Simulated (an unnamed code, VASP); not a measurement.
## Two plane-wave programs on B

```
B
1.0
     2.95805    0.00000    0.00000
    -1.47903    2.56175    0.00000
     0.00000    0.00000    5.45553
B
6
Direct
  0.33333 0.66667 0.09516
  0.66667 0.33333 0.59516
  0.33333 0.66667 0.40484
  0.66667 0.33333 0.90484
  0.00000 0.00000 0.50000
  0.00000 0.00000 0.00000
```

Alike in both runs: functional PBE; k mesh 12 × 12 × 8; occupations gaussian, width 0.1 eV; no spin polarisation.

The unnamed code relaxed the structure, and its values are those at the end. VASP's run is a single point on that final structure, the one shown.

|  | VASP | unnamed code |
| --- | --- | --- |
| version | VASP 6.6.1 | unnamed code |
| potentials or method | VASP PAW PBE potentials, release 64 (B), cutoff 500 eV | scalar-relativistic, plane waves, PAW |
| valence electrons in the cell | 18 | 18 |

```tsv
	VASP	unnamed code	unnamed code less VASP
gap on the k mesh at the Fermi level (eV)	none	none	-
pressure (GPa)	0.0	0.0	-0.02
rms of the force components (eV/Å)	0.004	0.000	-0.0033
```

A gap of «none» marks a metal or a gap that the smearing closes.

Run times:

- unnamed code: 29 s of wall time on 1 thread of an Arm Neoverse V2, started by `dft run input.yaml --threads 1 --pin off --max-ram 2560MiB --backend cpu --events-out ev --progress --plain --runs-dir out`.

Each time is that of a single run on a shared host, so it is rough. The unnamed code's time covers its whole relaxation, of 7 steps. The unnamed code was a development build.
